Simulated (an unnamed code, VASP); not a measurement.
**Al2Cu: VASP beside the unnamed code**

```
CELL_PARAMETERS angstrom
0.00000 3.02454 3.02454
3.02454 0.00000 3.02454
3.02454 3.02454 0.00000
ATOMIC_POSITIONS crystal
Al 0.25000 0.25000 0.25000
Al 0.75000 0.75000 0.75000
Cu 0.00000 0.00000 0.00000
```

Alike in both runs: task relaxation of cell and atoms; functional PBEsol; k mesh 6 × 6 × 6; occupations gaussian, width 0.1 eV; no spin polarisation.

|  | VASP | unnamed code |
| --- | --- | --- |
| version | VASP 6.6.1 | unnamed code |
| potentials or method | VASP PAW PBE potentials, release 64 (Al, Cu), cutoff 600 eV | scalar-relativistic, plane waves, PAW |
| valence electrons in the cell | 17 | 25 |

|  | VASP | unnamed code | unnamed code less VASP |
| --- | --- | --- | --- |
| gap on the k mesh at the Fermi level, each at its own relaxed structure (eV) | none | none | - |
| relaxed volume (Å³/atom) | 15.66 | 15.64 | -0.021 |
| relaxed cell length with the largest relative difference (Å) | 4.050 | 4.048 | -0.0018 |

VASP's potentials were made for PBE, not for PBEsol. A gap of «none» marks a metal or a gap that the smearing closes. VASP's potentials hold 17 valence electrons a cell and the unnamed code's 25, so a difference there can come from the potentials and not from the codes.

Noted on VASP's run: the volume moved by over 15 %.

Run times:

|  | VASP | unnamed code |
| --- | --- | --- |
| wall time | not given | 5.8 s |
| run on | 1 core | 1 thread |
| processor | AMD EPYC 7R13 (Zen 3) | Arm Neoverse V1 |
| launch command | `mpirun -np 1 vasp_std > vasp.out` | `dft run input.yaml --threads 1 --pin off --max-ram 2560MiB --backend cpu --events-out ev --progress --plain --runs-dir out` |

Each run was timed once on a shared host, so it is rough. The unnamed code's time covers its whole relaxation, of 5 steps. The unnamed code was a development build. These times show the scale of the cost.
